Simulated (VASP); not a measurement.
# GaAs in VASP: a series of runs, part 3 of 3

VASP 6.6.1. Earlier steps stand in the parts before.

### 5 Single point, PBE+D3(BJ) (layers slid over each other)

Input file INCAR:

```
PREC = Accurate ; ENCUT = 400
EDIFF = 1E-6 ; ISMEAR = 0
SIGMA = 0.05 ; LREAL = False
LASPH = True ; NELM = 120
ALGO = Normal ; ISIF = 2
LWAVE = False ; LCHARG = False
LDIPOL = True ; IDIPOL = 3
DIPOL = 0.5 0.5 0.394 ; GGA = PE
IVDW = 12 ; NBANDS = 26
GGA_COMPAT = False ; NELMDL = -8
```

Input file KPOINTS:

```
Automatic mesh
0
Gamma
  9 9 1
```

Input file POSCAR:

```
GaAs
1.0
    4.0241507464      0.0000000000      0.0000000000
   -2.0120753732      3.4850167751      0.0000000000
    0.0000000000      0.0000000000     18.6752064610
Ga As
2 2
Direct
    0.3333333333      0.6666666667      0.2724255414
    1.3333333333     -0.3333333333      0.5469929600
    0.6666666667      0.3333333333      0.2409611915
    1.0000000000      0.0000000000      0.5155286101
```

Potentials or basis: VASP PAW PBE potentials, release 64 (Ga_d, As).

Launch:

```bash
> cat potpaw_PBE.64/Ga_d/POTCAR potpaw_PBE.64/As/POTCAR > POTCAR
> mpirun -np 1 vasp_std > vasp.out
```

OUTCAR:

```text
PREC = Accurate
   ENCUT = 400
   EDIFF = 1E-6
   ISMEAR = 0
   LREAL = False
   LASPH = True
   NELM = 120
   ISIF = 2
   GGA = PE
   IVDW = 12
   NELMDL = -8
 IVDW          = 12

 ion  position               nearest neighbor table
   1  0.333  0.667  0.272-   3 2.40   3 2.40   3 2.40
   2  0.333  0.667  0.547-   4 2.40   4 2.40   4 2.40
   3  0.667  0.333  0.241-   1 2.40   1 2.40   1 2.40
   4  0.000  0.000  0.516-   2 2.40   2 2.40   2 2.40

  LATTYP: Found a hexagonal cell.
 ALAT       =     4.0241507464
 C/A-ratio  =     4.6407820278

  Lattice vectors:

 A1 = (   4.0241507464,   0.0000000000,   0.0000000000)
 A2 = (  -2.0120753732,   3.4850167751,   0.0000000000)
 A3 = (   0.0000000000,   0.0000000000,  18.6752064610)

Analysis of symmetry for initial positions (statically):
=====================================================================
 Subroutine PRICEL returns:
 Original cell was already a primitive cell.

 Routine SETGRP: Setting up the symmetry group for a
 hexagonal supercell.

 Subroutine GETGRP returns: Found  6 space group operations
 (whereof  6 operations were pure point group operations)
 out of a pool of 24 trial point group operations.

The static configuration has the point symmetry C_3v.

Analysis of symmetry for dynamics (positions and initial velocities):
=====================================================================
 Subroutine PRICEL returns:
 Original cell was already a primitive cell.

 Routine SETGRP: Setting up the symmetry group for a
 hexagonal supercell.

 Subroutine GETGRP returns: Found  6 space group operations
 (whereof  6 operations were pure point group operations)
 out of a pool of 24 trial point group operations.

The dynamic configuration has the point symmetry C_3v.

 Subroutine INISYM returns: Found  6 space group operations
 (whereof  6 operations are pure point group operations),
 and found     1 'primitive' translations

----------------------------------------------------------------------------------------

                                     Primitive cell

  volume of cell :     261.9054

  direct lattice vectors                    reciprocal lattice vectors
     4.024150746  0.000000000  0.000000000     0.248499637  0.143471332  0.000000000
    -2.012075373  3.485016775  0.000000000     0.000000000  0.286942665  0.000000000
     0.000000000  0.000000000 18.675206461     0.000000000  0.000000000  0.053546931

  length of vectors
     4.024150746  4.024150746 18.675206461     0.286942665  0.286942665  0.053546931

  position of ions in fractional coordinates (direct lattice)
     0.333333333  0.666666667  0.272425541
     0.333333333  0.666666667  0.546992960
     0.666666667  0.333333333  0.240961191
     0.000000000  0.000000000  0.515528610

  ion indices of the primitive-cell ions
   primitive index   ion index
                 1           1
                 2           2
                 3           3
                 4           4

----------------------------------------------------------------------------------------

 KPOINTS: Automatic mesh

Automatic generation of k-mesh.
 Grid dimensions read from file:
 generate k-points for:    9    9    1

 Generating k-lattice:

[... 25 lines left out ...]
  0.333333  0.111111  0.000000     12.000000
  0.444444  0.111111  0.000000      6.000000
  0.222222  0.222222  0.000000      6.000000
  0.333333  0.222222  0.000000     12.000000
  0.333333  0.333333  0.000000      2.000000
   k-points           NKPTS =     12   k-points in BZ     NKDIM =     12   number of bands    NBANDS=     26
   number of dos      NEDOS =    301   number of ions     NIONS =      4
   total plane-waves  NPLWV =  98784
   dimension x,y,z NGX =    28 NGY =   28 NGZ =  126
   dimension x,y,z NGXF=    56 NGYF=   56 NGZF=  252
   ions per type =               2   2
   NGX,Y,Z   is equivalent  to a cutoff of  11.57, 11.57, 11.22 a.u.
   NGXF,Y,Z  is equivalent  to a cutoff of  23.13, 23.13, 22.43 a.u.
 SYSTEM =  unknown system
   PREC   = accura    normal or accurate (medium, high low for compatibility)
   ISTART =      0    job   : 0-new  1-cont  2-samecut
   ICHARG =      2    charge: 1-file 2-atom 10-const
   ISPIN  =      1    spin polarized calculation?
   LNONCOLLINEAR =      F non collinear calculations
   LSORBIT =      F    spin-orbit coupling
   LASPH  =      T    aspherical Exc in radial PAW
   ENCUT  =  400.0 eV  29.40 Ry    5.42 a.u.   6.56  6.56 30.45*2*pi/ulx,y,z
   NELM   =    120;   NELMIN=  2; NELMDL= -8     # of ELM steps
   EDIFF  = 0.1E-05   stopping-criterion for ELM
   LREAL  =      F    real-space projection
   EDIFFG = 0.1E-04   stopping-criterion for IOM
   NSW    =      0    number of steps for IOM
   IBRION =     -1    ionic relax: 0-MD 1-quasi-New 2-CG
   NFREE  =      0    steps in history (QN), initial steepest desc. (CG)
   ISIF   =      2    stress and relaxation
   ISYM   =      2    0-nonsym 1-usesym 2-fastsym
   POTIM  = 0.5000    time-step for ionic-motion
   TEBEG  =    0.0;   TEEND  =   0.0 temperature during run
   PSTRESS=    0.0 pullay stress
   NELECT =      36.0000    total number of electrons
   NUPDOWN=      -1.0000    fix difference up-down
   EMIN   =  10.00;   EMAX   =-10.00  energy-range for DOS
   EFERMI =   0.00;   METHOD = LEGACY
   ISMEAR =     0;   SIGMA  =   0.05  broadening in eV -4-tet -1-fermi 0-gaus
   EFERMI_NEDOS =   21; number of points for ismear=-14 and -15
   IALGO  =     38    algorithm
   IMIX   =      4    mixing-type and parameters
     AMIX     =   0.40;   BMIX     =  1.00
     AMIX_MAG =   1.60;   BMIX_MAG =  1.00
  volume/ion in A,a.u.               =      65.48       441.86
  Fermi-wavevector in a.u.,A,eV,Ry     =   0.844878  1.596588  9.712102  0.713819
  Thomas-Fermi vector in A             =   1.959977
   LORBIT       =      0    0 simple, 1 ext, 2 COOP (PROOUT), +10 PAW based schemes
   GGA     = PE    functional components
   LHFCALC =     F    Hartree Fock is set to
   AEXX    =    0.0000 exact exchange contribution
   IVDW    =    12    specifies the selected vdW correction
   LEPSILON=     F    determine dielectric tensor
   LRPA    =     F    only Hartree local field effects (RPA)
 non-spin polarized calculation
 Gauss-broadening in eV      SIGMA  =   0.05
  energy-cutoff  :      400.00
  volume of cell :      261.91
 maximum number of plane-waves:      4837
 NGX is ok and might be reduce to    28
   NGX = 13   NGY = 13   NGZ = 61

 number of electron      36.0000005 magnetization

 dipolmoment           0.000000      0.000000     -0.117372 electrons x Angstroem

 Free energy of the ion-electron system (eV)
  ---------------------------------------------------
  ext. energy  EPLUGINS =         0.00000000
  ---------------------------------------------------
  free energy    TOTEN  =       -14.93927099 eV

  energy without entropy =      -14.93927099  energy(sigma->0) =      -14.93927099

 E-fermi :  -1.6461     XC(G=0):  -4.3469

 val. band max:       -1.8680663199   @ k =   0.3333   0.3333   0.0000
 cond. band min:      -1.3923159984   @ k =   0.0000   0.0000   0.0000
 fundamental gap:      0.4757503216
 Fermi energy:        -1.6461480699

 k-point     1 :       0.0000    0.0000    0.0000
  band No.  band energies     occupation
      1     -17.0727      2.00000
      2     -16.9724      2.00000
      3     -16.9724      2.00000
      4     -16.9110      2.00000
      5     -16.9110      2.00000
      6     -16.3289      2.00000
[... 337 lines left out ...]
     25       4.7249      0.00000
     26       4.9585      0.00000

------------------------ aborting loop because EDIFF is reached ----------------------------------------

 vacuum level on the upper side and lower side of the slab       (xc-potential included)        -0.868         0.607

 Edisp (eV)   -0.63822

 E8    (eV) :    -0.2903

  FORCE on cell =-STRESS in cart. coord.  units (eV):
  Direction    XX          YY          ZZ          XY          YZ          ZX
  --------------------------------------------------------------------------------------
  -------------------------------------------------------------------------------------
  Total      -0.10821    -0.10821    -0.55172     0.00000     0.00000     0.00000
  in kB      -0.66195    -0.66195    -3.37508     0.00000     0.00000     0.00000
  external pressure =       -1.57 kB  Pullay stress =        0.00 kB

 VOLUME and BASIS-vectors are now :
 -----------------------------------------------------------------------------
  energy-cutoff  :      400.00
  volume of cell :      261.91
      direct lattice vectors                 reciprocal lattice vectors
     4.024150746  0.000000000  0.000000000     0.248499637  0.143471332  0.000000000
    -2.012075373  3.485016775  0.000000000     0.000000000  0.286942665  0.000000000
     0.000000000  0.000000000 18.675206461     0.000000000  0.000000000  0.053546931

 POSITION                                       TOTAL-FORCE (eV/Angst)
 -----------------------------------------------------------------------------------
     -0.00000      2.32334      5.08760         0.000000      0.000000      0.072234
     -0.00000      2.32334     10.21521        -0.000000     -0.000000     -0.010805
      2.01208      1.16167      4.50000        -0.000000      0.000000      0.018826
      0.00000      0.00000      9.62760        -0.000000      0.000000     -0.080255
 -----------------------------------------------------------------------------------
    total drift:                                0.000009     -0.000004     -0.001801

  FREE ENERGIE OF THE ION-ELECTRON SYSTEM (eV)
  ---------------------------------------------------
  free  energy   TOTEN  =       -15.5774879184 eV

  energy  without entropy=      -15.5774879184  energy(sigma->0) =      -15.57748792

 vacuum level on the upper side and lower side of the slab         2.057         3.588
```

stdout:

```text
POSCAR found type information on POSCAR GaAs
 POSCAR found :  2 types and       4 ions
 scaLAPACK will be used
 LDA part: xc-table for (Slater+PW92), standard interpolation
 POSCAR, INCAR and KPOINTS ok, starting setup
 FFT: planning ... GRIDC
 FFT: planning ... GRID_SOFT
 FFT: planning ... GRID
 WAVECAR not read
 entering main loop
```

It took 95 s on 1 thread of Intel Xeon 8481C, shared host; peak memory 0.32 GiB.

Results:

| Quantity | Value |
| --- | --- |
| Free energy | -15.5775 eV |
| Largest force | 0.080 eV/Å |
| Band gap on the k mesh | 0.48 eV (least direct gap 0.56 eV) |
| Dispersion energy per atom | -0.160 eV |

Forces in eV/Å, atoms in the order of the input:
```
Ga   0.000  0.000  0.072
Ga   0.000  0.000 -0.011
As   0.000  0.000  0.019
As   0.000  0.000 -0.080
```

Caveat: the cell differs from its parent crystal (layers slid over each other); semilocal functionals underestimate gaps, and a narrow one can read as zero.

### 6 The runs side by side

| cell | gap on the mesh (eV) | largest force (eV/Å) |
| --- | --- | --- |
| as given, atomic positions A | 0.30 | 0.16 |
| as given, atomic positions B | 0.40 | 0.17 |
| as given, atomic positions C | 0.58 | 0.15 |
| as given, atomic positions D | 0.48 | 0.08 |

Alike in all rows: task single point; level PBE+D3(BJ); potentials or basis VASP PAW PBE potentials, release 64 (Ga_d, As); no spin polarisation; k mesh 9 × 9 × 1; cutoff (eV) 400; smearing gaussian 0.05 eV.

Caveats: semilocal functionals underestimate gaps, and a narrow one can read as zero.

Absolute energies hang on the potentials; compare differences alone.
